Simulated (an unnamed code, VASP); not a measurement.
## Two plane-wave programs on ZnO

File POSCAR:

```
ZnO
1.0
    3.2493080000      0.0000000000      0.0000000000
   -1.6246540000      2.8139832727      0.0000000000
    0.0000000000      0.0000000000      5.2057090000
Zn O
2 2
Direct
    0.3333333333      0.6666666667      0.5000000000
    0.6666666667      0.3333333333      0.0000000000
    0.6666666667      0.3333333333      0.3790100000
    0.3333333333      0.6666666667      0.8790100000
```

The input INCAR.step1:

```
ALGO = Normal ; EDIFF = 1E-4
ENCUT = 600 ; GGA = PE
ISMEAR = 0 ; LASPH = T
LCHARG = F ; LREAL = F
LWAVE = T ; NELM = 100
PREC = Accurate ; SIGMA = 0.02
```

File INCAR.step2:

```
ALGO = Normal ; EDIFF = 1E-6
EDIFFG = -0.005 ; ENCUT = 600
IBRION = 2 ; ISIF = 3
ISMEAR = 0 ; ISTART = 1
LASPH = T ; LCHARG = F
LMIXTAU = T ; LREAL = F
LWAVE = F ; METAGGA = R2SCAN
NELM = 100 ; NSW = 100
PREC = Accurate ; SIGMA = 0.02
```

KPOINTS

```
k-points
0
Gamma
  12 12 6
```

Input for the unnamed code:

```yaml
crystal:
  lattice:
    - [3.249308, 0.0, 0.0]
    - [-1.624654, 2.8139832727, 0.0]
    - [0.0, 0.0, 5.205709]
  atoms:
    - { symbol: Zn, position: [0.3333333333, 0.6666666667, 0.5] }
    - { symbol: Zn, position: [0.6666666667, 0.3333333333, 0.0] }
    - { symbol: O, position: [0.6666666667, 0.3333333333, 0.37901] }
    - { symbol: O, position: [0.3333333333, 0.6666666667, 0.87901] }
basis:
  ecutwfc: 500
kpoints:
  mp_grid: { grid: [12, 12, 6] }
hamiltonian:
  xc: r2scan
scf:
  occupations: { method: gaussian, width: 0.02 }
output:
  forces: true
  stress: true
  eigenvalues: true
relax:
  adjacent_minimum: "off"
  f_tol: 0.005
  max_steps: 80
  cell: { stress_tol: 0.05 }
```

Alike in both runs: task relaxation of cell and atoms; functional r2SCAN; k mesh 12 × 12 × 6; occupations gaussian, width 0.02 eV; no spin polarisation.

|  | VASP | unnamed code |
| --- | --- | --- |
| version | VASP 6.6.1 | unnamed code |
| potentials or method | VASP PAW PBE potentials, release 64 (Zn, O) | scalar-relativistic, plane waves, PAW |
| plane-wave cutoff (eV) | 600 | 500 |
| valence electrons in the cell | 36 | 36 |

```tsv
	VASP	unnamed code	unnamed code less VASP
gap on the k mesh at the Fermi level, each at its own relaxed structure (eV)	1.23	1.24	+0.010
relaxed volume (Å³/atom)	11.86	11.81	-0.055
relaxed length of the cell vector where the two differ most in proportion (Å)	5.221	5.211	-0.0091
```

VASP's potentials were made for PBE, not for r2SCAN.

Cost of the runs:

- unnamed code: 91 s of wall time on 1 thread of an Arm Neoverse V2, started by `dft run input.yaml --threads 1 --pin off --max-ram 2560MiB --backend cpu --events-out ev --progress --plain --runs-dir out`.

Each time is that of a single run on a shared host, so it is rough. The unnamed code's time covers its whole relaxation, of 6 steps. The unnamed code was a development build.
